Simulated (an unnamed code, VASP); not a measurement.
## One calculation of TiS2, two programs

```
CELL_PARAMETERS angstrom
3.31908 0.00000 0.00000
-1.65954 2.87441 0.00000
0.00000 0.00000 29.52000
ATOMIC_POSITIONS crystal
S 0.33333 0.66667 0.23760
S 0.66667 0.33333 0.33354
Ti 0.00000 0.00000 0.28557
```

Alike in both runs: functional LDA; k mesh 12 × 12 × 1; occupations gaussian, width 0.08 eV; no spin polarisation.

The unnamed code relaxed the structure, and its values are those at the end. VASP's run is a single point on that final structure, the one shown.

```csv
,VASP,unnamed code
version,VASP 6.6.1,unnamed code
potentials or method,"VASP PAW LDA potentials, release 64 (S, Ti_sv), cutoff 400 eV","scalar-relativistic, plane waves, PAW"
valence electrons in the cell,24,24
```

VASP gave:

```
gap on the k mesh at the Fermi level (eV) : none
rms of the force components (eV/Å)        : 0.012
```

Q: Which values does the unnamed code return?

A: gap on the k mesh at the Fermi level (eV): none; rms of the force components (eV/Å): 0.000.

LDA's correlation is that of Perdew and Zunger in VASP and of Perdew and Wang (1992) in the unnamed code. A gap of «none» marks a metal or a gap that the smearing closes. The unnamed code's warnings: slab cell height set, structure snapped to symmetry, xc potential rough in thin density.

Cost of the runs:

- unnamed code: 11 s of wall time on 4 threads of an Intel Xeon Platinum 8375C (Ice Lake), started by `dft run input.yaml --threads 4 --pin off --max-ram 11264MiB --backend cpu --events-out ev --progress --plain --runs-dir out`.

Each run was timed once on a host shared with other jobs, which can slow it. The unnamed code's time covers its whole relaxation, of 5 steps. The unnamed code was a development build. These times show the scale of the cost.
